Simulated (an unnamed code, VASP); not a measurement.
**RuRh2: VASP beside the unnamed code**

```
CELL_PARAMETERS angstrom
3.88658 0.00000 0.00000
-1.94329 3.36588 0.00000
0.00000 0.00000 2.73368
ATOMIC_POSITIONS crystal
Ru 0.00000 0.00000 0.00000
Rh 0.33333 0.66667 0.50000
Rh 0.66667 0.33333 0.50000
```

Alike in both runs: task relaxation of cell and atoms; functional PBE; k mesh 6 × 6 × 6; occupations gaussian, width 0.1 eV; no spin polarisation.

|  | VASP | unnamed code |
| --- | --- | --- |
| version | VASP 6.6.1 | unnamed code |
| potentials or method | VASP PAW PBE potentials, release 64 (Ru_pv, Rh_pv), cutoff 600 eV | scalar-relativistic, plane waves, PAW |
| valence electrons in the cell | 44 | 50 |

|  | VASP | unnamed code | unnamed code less VASP |
| --- | --- | --- | --- |
| gap on the k mesh at the Fermi level, each at its own relaxed structure (eV) | none | none | - |
| relaxed volume (Å³/atom) | 14.28 | 14.29 | +0.013 |
| relaxed cell length with the largest relative difference (Å) | 4.304 | 4.306 | +0.0021 |

A gap of «none» marks a metal or a gap that the smearing closes. VASP's potentials hold 44 valence electrons a cell and the unnamed code's 50, so a difference there can come from the potentials and not from the codes.

The k mesh is coarse, so the values compare programs but aren't converged. Noted on VASP's run: the volume moved by over 15 %.

How long it took:

- unnamed code: 20 s of wall time on 1 thread of an Intel Xeon Platinum 8259CL (Skylake/Cascade Lake), started by `dft run input.yaml --threads 1 --pin off --max-ram 2560MiB --backend cpu --events-out ev --progress --plain --runs-dir out`.

Each time is that of a single run on a shared host, so it is rough. The unnamed code's time covers its whole relaxation, of 8 steps. The unnamed code was a development build.
